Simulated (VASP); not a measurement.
# SiC (P6_3mc) in VASP: further runs

SiC is run at these levels: HSE06; tasks: single point.

Everything below comes from runs of VASP 6.6.1. Logs are shortened: lines on timing, memory, paths and dates and some standing lists are left out, and cuts for length are marked.

## 1. The cell of the first run

The structure is hexagonal, space group P6_3mc (No. 186). The conventional cell has a = 3.075 Å, b = 3.075 Å, c = 5.149 Å, α = 90.00°, β = 90.00°, γ = 120.00°. Si (site symmetry 3m) has 4 C at 1.89 to 1.93 Å within 2.5 Å. Within 2.5 Å of C (site symmetry 3m) lie 4 Si at 1.89 to 1.93 Å.

## 2. Single point, HSE06 (uniaxial z strain +2.0%)

The input, POSCAR:

```
SiC
1.0
    3.0753562392      0.0000000000      0.0000000000
   -1.5376781196      2.6633366288      0.0000000000
    0.0000000000      0.0000000000      5.1490702528
Si C
2 2
Direct
    0.3333333333      0.6666666667      0.0003593547
    0.6666666667      0.3333333333      0.5003593547
    0.3333333333      0.6666666667      0.3746406453
    0.6666666667      0.3333333333      0.8746406453
```

The input, INCAR.step1:

```
SYSTEM = SiC
PREC = Accurate
ENCUT = 520
EDIFF = 1E-5
ISMEAR = 0
SIGMA = 0.01
LREAL = .False.
LASPH = .True.
NELM = 80
ALGO = Normal
ISIF = 2
LWAVE = .True.
LCHARG = .False.
NBANDS = 16
GGA = PE
```

The input, INCAR.step2:

```
SYSTEM = SiC
PREC = Accurate
ENCUT = 520
EDIFF = 1E-6
ISMEAR = 0
SIGMA = 0.01
LREAL = .False.
LASPH = .True.
NELM = 80
ALGO = Normal
ISIF = 2
LWAVE = .False.
LCHARG = .False.
GGA = PE
LHFCALC = .True.
HFSCREEN = 0.2079
PRECFOCK = Normal
NBANDS = 16
ISTART = 1
```

The input, KPOINTS:

```
regular mesh
0
Gamma
  6 6 4
  0 0 0
```

Potentials or basis: VASP PAW PBE potentials, release 64 (Si, C).

On the command line:

```bash
> cat potpaw_PBE.64/Si/POTCAR potpaw_PBE.64/C/POTCAR > POTCAR
> cp INCAR.step1 INCAR
> mpirun -np 1 vasp_std > vasp.out
> cp INCAR.step2 INCAR
> mpirun -np 1 vasp_std > vasp.out
```

OUTCAR:

```text
SYSTEM = SiC
   PREC = Accurate
   ENCUT = 520
   EDIFF = 1E-6
   ISMEAR = 0
   LREAL = .False.
   LASPH = .True.
   NELM = 80
   ISIF = 2
   GGA = PE
   LHFCALC = .True.
   HFSCREEN = 0.2079
   PRECFOCK = Normal
   ISTART = 1

 ion  position               nearest neighbor table
   1  0.333  0.667  0.000-   4 1.89   4 1.89   4 1.89   3 1.93   2 3.13   2 3.13   2 3.13   2 3.13
                             2 3.13   2 3.13
   2  0.667  0.333  0.500-   3 1.89   3 1.89   3 1.89   4 1.93   1 3.13   1 3.13   1 3.13   1 3.13
                             1 3.13   1 3.13
   3  0.333  0.667  0.375-   2 1.89   2 1.89   2 1.89   1 1.93
   4  0.667  0.333  0.875-   1 1.89   1 1.89   1 1.89   2 1.93

  LATTYP: Found a hexagonal cell.
 ALAT       =     3.0753562392
 C/A-ratio  =     1.6743004232

  Lattice vectors:

 A1 = (   3.0753562392,   0.0000000000,   0.0000000000)
 A2 = (  -1.5376781196,   2.6633366288,   0.0000000000)
 A3 = (   0.0000000000,   0.0000000000,   5.1490702528)

Analysis of symmetry for initial positions (statically):
=====================================================================
 Subroutine PRICEL returns:
 Original cell was already a primitive cell.

 Routine SETGRP: Setting up the symmetry group for a
 hexagonal supercell.

 Subroutine GETGRP returns: Found 12 space group operations
 (whereof  6 operations were pure point group operations)
 out of a pool of 24 trial point group operations.

The static configuration has the point symmetry C_3v.
 The point group associated with its full space group is C_6v.

Analysis of symmetry for dynamics (positions and initial velocities):
=====================================================================
 Subroutine PRICEL returns:
 Original cell was already a primitive cell.

 Routine SETGRP: Setting up the symmetry group for a
 hexagonal supercell.

 Subroutine GETGRP returns: Found 12 space group operations
 (whereof  6 operations were pure point group operations)
 out of a pool of 24 trial point group operations.

The dynamic configuration has the point symmetry C_3v.
 The point group associated with its full space group is C_6v.

 Subroutine INISYM returns: Found 12 space group operations
 (whereof  6 operations are pure point group operations),
 and found     1 'primitive' translations

----------------------------------------------------------------------------------------

                                     Primitive cell

  volume of cell :      42.1745

  direct lattice vectors                    reciprocal lattice vectors
     3.075356239  0.000000000  0.000000000     0.325165582  0.187734436  0.000000000
    -1.537678120  2.663336629  0.000000000     0.000000000  0.375468872  0.000000000
     0.000000000  0.000000000  5.149070253     0.000000000  0.000000000  0.194209819

  length of vectors
     3.075356239  3.075356239  5.149070253     0.375468872  0.375468872  0.194209819

  position of ions in fractional coordinates (direct lattice)
     0.333333333  0.666666667  0.000359355
     0.666666667  0.333333333  0.500359355
     0.333333333  0.666666667  0.374640645
     0.666666667  0.333333333  0.874640645

  ion indices of the primitive-cell ions
   primitive index   ion index
                 1           1
                 2           2
                 3           3
                 4           4

----------------------------------------------------------------------------------------

 KPOINTS: regular mesh

Automatic generation of k-mesh.
 Grid dimensions read from file:
 generate k-points for:    6    6    4

 Generating k-lattice:

  Cartesian coordinates                     Fractional coordinates (reciprocal lattice)
     0.054194264  0.031289073  0.000000000     0.166666667  0.000000000  0.000000000
     0.000000000  0.062578145  0.000000000     0.000000000  0.166666667  0.000000000
     0.000000000  0.000000000  0.048552455     0.000000000  0.000000000  0.250000000

  Length of vectors
     0.062578145  0.062578145  0.048552455

  Shift w.r.t. Gamma in fractional coordinates (k-lattice)
     0.000000000  0.000000000  0.000000000

 Subroutine IBZKPT returns following result:
 ===========================================

 Found     21 irreducible k-points:

 Following reciprocal coordinates:
            Coordinates               Weight
  0.000000  0.000000  0.000000      1.000000
  0.166667  0.000000  0.000000      6.000000
  0.333333  0.000000  0.000000      6.000000
  0.500000 -0.000000  0.000000      3.000000
  0.166667  0.166667  0.000000      6.000000
  0.333333  0.166667  0.000000     12.000000
[... 13 lines left out ...]
  0.333333  0.166667  0.500000     12.000000
  0.333333  0.333333  0.500000      2.000000
   k-points           NKPTS =     21   k-points in BZ     NKDIM =    144   number of bands    NBANDS=     16
   number of dos      NEDOS =    301   number of ions     NIONS =      4
   total plane-waves  NPLWV =  23040
   dimension x,y,z NGX =    24 NGY =   24 NGZ =   40
   dimension x,y,z NGXF=    48 NGYF=   48 NGZF=   80
   ions per type =               2   2
   NGX,Y,Z   is equivalent  to a cutoff of  12.97, 12.97, 12.91 a.u.
   NGXF,Y,Z  is equivalent  to a cutoff of  25.95, 25.95, 25.83 a.u.
 SYSTEM =  SiC
   PREC   = accura    normal or accurate (medium, high low for compatibility)
   ISTART =      1    job   : 0-new  1-cont  2-samecut
   ICHARG =      0    charge: 1-file 2-atom 10-const
   ISPIN  =      1    spin polarized calculation?
   LNONCOLLINEAR =      F non collinear calculations
   LSORBIT =      F    spin-orbit coupling
   LASPH  =      T    aspherical Exc in radial PAW
   ENCUT  =  520.0 eV  38.22 Ry    6.18 a.u.   5.72  5.72  9.57*2*pi/ulx,y,z
   NELM   =     80;   NELMIN=  2; NELMDL=  0     # of ELM steps
   EDIFF  = 0.1E-05   stopping-criterion for ELM
   LREAL  =      F    real-space projection
   EDIFFG = 0.1E-04   stopping-criterion for IOM
   NSW    =      0    number of steps for IOM
   IBRION =     -1    ionic relax: 0-MD 1-quasi-New 2-CG
   NFREE  =      0    steps in history (QN), initial steepest desc. (CG)
   ISIF   =      2    stress and relaxation
   ISYM   =      3    0-nonsym 1-usesym 2-fastsym
   POTIM  = 0.5000    time-step for ionic-motion
   TEBEG  =    0.0;   TEEND  =   0.0 temperature during run
   PSTRESS=    0.0 pullay stress
   NELECT =      16.0000    total number of electrons
   NUPDOWN=      -1.0000    fix difference up-down
   EMIN   =  10.00;   EMAX   =-10.00  energy-range for DOS
   EFERMI =   0.00;   METHOD = LEGACY
   ISMEAR =     0;   SIGMA  =   0.01  broadening in eV -4-tet -1-fermi 0-gaus
   EFERMI_NEDOS =   21; number of points for ismear=-14 and -15
   IALGO  =     38    algorithm
   IMIX   =      1    mixing-type and parameters
     AMIX     =   0.40;   BMIX     =  1.00
     AMIX_MAG =   1.60;   BMIX_MAG =  1.00
  volume/ion in A,a.u.               =      10.54        71.15
  Fermi-wavevector in a.u.,A,eV,Ry     =   1.185127  2.239564 19.109721  1.404525
  Thomas-Fermi vector in A             =   2.321327
   LORBIT       =      0    0 simple, 1 ext, 2 COOP (PROOUT), +10 PAW based schemes
   GGA     = PE    functional components
   LHFCALC =     T    Hartree Fock is set to
   PRECFOCK=normal    Normal, Fast or Accurate (Low or Medium for compatibility)
   ENCUT4O =  -1.0   cutoff for four orbital integrals eV
   NKREDX  =     1    reduce k-point grid by
   NKREDY  =     1    reduce k-point grid by
   NKREDZ  =     1    reduce k-point grid by
   AEXX    =    0.2500 exact exchange contribution
   HFSCREEN=    0.2079 screening length (either q_TF or 0.3 A-1)
   HFSCREENC=   0.2079 screening length for correlation (either q_TF or 0.3 A-1)
   ENCUTFOCK=  -1.0 apply spherical cutoff to Coloumb kernel
   IVDW    =     0    specifies the selected vdW correction
   LEPSILON=     F    determine dielectric tensor
   LRPA    =     F    only Hartree local field effects (RPA)
 non-spin polarized calculation
 Gauss-broadening in eV      SIGMA  =   0.01
  energy-cutoff  :      520.00
  volume of cell :       42.17
 maximum number of plane-waves:      1172
 NGX is ok and might be reduce to    24

 number of electron      15.9999998 magnetization

 Free energy of the ion-electron system (eV)
  ---------------------------------------------------
  ext. energy  EPLUGINS =         0.00000000
  ---------------------------------------------------
  free energy    TOTEN  =       -34.79198018 eV

  energy without entropy =      -34.79198018  energy(sigma->0) =      -34.79198018

 E-fermi :   7.6088     XC(G=0):  -9.2876

 val. band max:        7.4961253138   @ k =   0.0000   0.0000   0.0000
 cond. band min:      10.5578161020   @ k =   0.3333   0.3333   0.0000
 fundamental gap:      3.0616907882
 Fermi energy:         7.6088039899

 k-point     1 :       0.0000    0.0000    0.0000
  band No.  band energies     occupation
      1      -9.5582      2.00000
      2      -5.9442      2.00000
      3      -2.0169      2.00000
      4       6.1429      2.00000
      5       6.1429      2.00000
      6       7.2163      2.00000
[... 8 lines left out ...]
     15      17.7245      0.00000
     16      20.2033      0.00000

 k-point     2 :       0.1667    0.0000    0.0000
  band No.  band energies     occupation
      1      -9.0375      2.00000
      2      -5.5000      2.00000
      3      -1.5354      2.00000
      4       3.7994      2.00000
      5       5.4006      2.00000
      6       5.7373      2.00000
[... 8 lines left out ...]
     15      18.2995      0.00000
     16      18.7638      0.00000

 k-point     3 :       0.3333    0.0000    0.0000
  band No.  band energies     occupation
      1      -7.5510      2.00000
      2      -4.4276      2.00000
      3      -0.6359      2.00000
      4       0.7891      2.00000
      5       2.6026      2.00000
      6       4.3635      2.00000
[... 8 lines left out ...]
     15      19.7744      0.00000
     16      21.0086      0.00000

 k-point     4 :       0.5000   -0.0000    0.0000
  band No.  band energies     occupation
      1      -5.9658      2.00000
      2      -4.4284      2.00000
      3      -1.0956      2.00000
      4       0.4713      2.00000
      5       1.6077      2.00000
      6       3.9557      2.00000
[... 8 lines left out ...]
     15      18.9125      0.00000
     16      21.4233      0.00000

 k-point     5 :       0.1667    0.1667    0.0000
  band No.  band energies     occupation
      1      -8.0279      2.00000
      2      -4.7139      2.00000
      3      -0.7110      2.00000
      4       1.8279      2.00000
      5       3.0271      2.00000
      6       4.3831      2.00000
[... 8 lines left out ...]
     15      19.0973      0.00000
     16      19.6256      0.00000

 k-point     6 :       0.3333    0.1667    0.0000
  band No.  band energies     occupation
      1      -6.2416      2.00000
      2      -4.0845      2.00000
      3      -0.7066      2.00000
      4       1.0547      2.00000
      5       1.6090      2.00000
      6       2.4787      2.00000
[... 8 lines left out ...]
     15      19.5243      0.00000
     16      20.5493      0.00000
[... 210 lines left out ...]
 k-point    18 :       0.5000   -0.0000    0.5000
  band No.  band energies     occupation
      1      -5.0895      2.00000
      2      -5.0895      2.00000
      3      -1.5035      2.00000
      4      -1.5035      2.00000
      5       4.8247      2.00000
      6       4.8247      2.00000
[... 8 lines left out ...]
     15      20.5956      0.00000
     16      20.5956      0.00000

 k-point    19 :       0.1667    0.1667    0.5000
  band No.  band energies     occupation
      1      -6.8486      2.00000
      2      -6.8486      2.00000
      3       1.6262      2.00000
      4       1.6262      2.00000
      5       4.1662      2.00000
      6       4.1662      2.00000
[... 8 lines left out ...]
     15      19.0497      0.00000
     16      19.0497      0.00000

 k-point    20 :       0.3333    0.1667    0.5000
  band No.  band energies     occupation
      1      -5.2580      2.00000
      2      -5.2580      2.00000
      3      -0.6715      2.00000
      4      -0.6715      2.00000
      5       3.0846      2.00000
      6       3.0846      2.00000
[... 8 lines left out ...]
     15      20.7461      0.00000
     16      20.7461      0.00000

 k-point    21 :       0.3333    0.3333    0.5000
  band No.  band energies     occupation
      1      -4.4456      2.00000
      2      -4.4456      2.00000
      3      -0.9210      2.00000
      4      -0.9210      2.00000
      5       1.3998      2.00000
      6       1.3998      2.00000
[... 8 lines left out ...]
     15      20.4872      0.00000
     16      20.4872      0.00000

------------------------ aborting loop because EDIFF is reached ----------------------------------------

  FORCE on cell =-STRESS in cart. coord.  units (eV):
  Direction    XX          YY          ZZ          XY          YZ          ZX
  --------------------------------------------------------------------------------------
  -------------------------------------------------------------------------------------
  Total       -0.5981731     -0.5981731     -3.3692958      0.0000000      0.0000000      0.0000000
  in kB      -22.7241253    -22.7241253   -127.9968887      0.0000000      0.0000000      0.0000000
  external PRESSURE =     -57.8150464 kB  Pullay stress =       0.0000000 kB

 VOLUME and BASIS-vectors are now :
 -----------------------------------------------------------------------------
  energy-cutoff  :      520.00
  volume of cell :       42.17
      direct lattice vectors                 reciprocal lattice vectors
     3.075356239  0.000000000  0.000000000     0.325165582  0.187734436  0.000000000
    -1.537678120  2.663336629  0.000000000     0.000000000  0.375468872  0.000000000
     0.000000000  0.000000000  5.149070253     0.000000000  0.000000000  0.194209819

 POSITION                                       TOTAL-FORCE (eV/Angst)
 -----------------------------------------------------------------------------------
     -0.00000      1.77556      0.00185         0.000000      0.000000     -0.011688
      1.53768      0.88778      2.57639        -0.000000      0.000000     -0.011688
     -0.00000      1.77556      1.92905         0.000000      0.000000      0.011688
      1.53768      0.88778      4.50359        -0.000000      0.000000      0.011688
 -----------------------------------------------------------------------------------
    total drift:                                0.000000      0.000000     -0.000300

  FREE ENERGIE OF THE ION-ELECTRON SYSTEM (eV)
  ---------------------------------------------------
  free  energy   TOTEN  =       -34.7919801759 eV

  energy  without entropy=      -34.7919801759  energy(sigma->0) =      -34.79198018
```

It took 11 min on 1 thread of AMD EPYC 9R45 (Zen 5), shared host; peak memory 0.24 GiB.

What came out:

```yaml
Free_energy: -34.7920 eV
Pressure: -5.8 GPa
Largest_force: 0.012 eV/Å
Band_gap_on_the_k_mesh: 3.06 eV (least direct gap 5.19 eV)
```

Forces on the atoms (eV/Å):
```
Si   0.000  0.000 -0.012
Si   0.000  0.000 -0.012
C    0.000  0.000  0.012
C    0.000  0.000  0.012
```

Stress tensor (GPa, compression positive):
```
 -2.27   0.00   0.00
  0.00  -2.27   0.00
  0.00   0.00 -12.80
```

Levels at points of the mesh, in eV from the valence-band top:
```tsv
k point	band 5	band 6	band 7	band 8	band 9	band 10	band 11	band 12
(0.00, 0.00, 0.00)	-1.35	-0.28	0.00	0.00	6.08	6.85	7.89	7.89
(0.50, 0.00, 0.00)	-5.89	-3.54	-3.50	-1.37	3.81	5.05	7.93	8.29
(0.00, 0.00, 0.50)	-0.73	-0.73	-0.73	-0.73	7.14	7.14	8.61	8.61
(0.50, 0.00, 0.50)	-2.67	-2.67	-2.63	-2.63	4.11	4.11	6.19	6.19
```

Caveat: the cell differs from its parent crystal (uniaxial z strain +2.0%); the stress differs along the axes, from -13 to -2 GPa; the PAW data sets were made with another functional, which shifts forces and pressure a little. A k mesh can miss the band edges.

## 3. Single point, HSE06 (uniaxial z strain +3.0%)

The input, POSCAR:

```
SiC
1.0
    3.0753562392      0.0000000000      0.0000000000
   -1.5376781196      2.6633366288      0.0000000000
    0.0000000000      0.0000000000      5.1995513337
Si C
2 2
Direct
    0.3333333333      0.6666666667      0.0006052766
    0.6666666667      0.3333333333      0.5006052766
    0.3333333333      0.6666666667      0.3743947234
    0.6666666667      0.3333333333      0.8743947234
```

The input, INCAR.step1:

```
  ALGO = Normal
  EDIFF = 1E-5
  ENCUT = 520
  GGA = PE
  ISIF = 2
  ISMEAR = 0
  LASPH = True
  LREAL = False
  LWAVE = True
  NBANDS = 16
  NELM = 80
  PREC = Accurate
  SIGMA = 0.01
```

The input, INCAR.step2:

```
  ALGO = Normal
  EDIFF = 1E-6
  ENCUT = 520
  GGA = PE
  HFSCREEN = 0.2079
  ISIF = 2
  ISMEAR = 0
  ISTART = 1
  LASPH = True
  LCHARG = True
  LELF = True
  LHFCALC = True
  LREAL = False
  LVHAR = True
  LWAVE = False
  NBANDS = 16
  NELM = 80
  PREC = Accurate
  PRECFOCK = Normal
  SIGMA = 0.01
```

The input, KPOINTS:

```
k-points
0
Gamma
  6 6 4
```

Potentials or basis: VASP PAW PBE potentials, release 64 (Si, C).

On the command line:

```bash
> cat potpaw_PBE.64/Si/POTCAR potpaw_PBE.64/C/POTCAR > POTCAR
> cp INCAR.step1 INCAR
> mpirun -np 1 vasp_std > vasp.out
> cp INCAR.step2 INCAR
> mpirun -np 1 vasp_std > vasp.out
```

Wall time 12 min (1 thread of AMD EPYC 9R45 (Zen 5), shared host); peak memory 0.24 GiB.

It converged, with:

```yaml
Free_energy: -34.7524 eV
Pressure: -7.7 GPa
Largest_force: 0.008 eV/Å
Band_gap_on_the_k_mesh: 3.02 eV (least direct gap 5.25 eV)
```

Forces in eV/Å, atoms in the order of the input:
```
Si   0.000  0.000 -0.008
Si   0.000  0.000 -0.008
C    0.000  0.000  0.008
C    0.000  0.000  0.008
```

Stress tensor (GPa, compression positive):
```
 -2.61   0.00   0.00
  0.00  -2.61   0.00
  0.00   0.00 -17.86
```

Levels at points of the mesh, in eV from the valence-band top:
| k point | band 5 | band 6 | band 7 | band 8 | band 9 | band 10 | band 11 | band 12 |
| --- | --- | --- | --- | --- | --- | --- | --- | --- |
| (0.00, 0.00, 0.00) | -1.30 | -0.35 | 0.00 | 0.00 | 6.13 | 6.52 | 7.89 | 7.89 |
| (0.50, 0.00, 0.00) | -5.85 | -3.48 | -3.48 | -1.40 | 3.85 | 4.95 | 7.83 | 8.27 |
| (0.00, 0.00, 0.50) | -0.70 | -0.70 | -0.70 | -0.70 | 7.15 | 7.15 | 8.61 | 8.61 |
| (0.50, 0.00, 0.50) | -2.72 | -2.72 | -2.61 | -2.61 | 4.03 | 4.03 | 6.10 | 6.10 |

Caveat: the cell differs from its parent crystal (uniaxial z strain +3.0%); the stress differs along the axes, from -18 to -3 GPa; the PAW data sets were made with another functional, which shifts forces and pressure a little. A k mesh can miss the band edges.
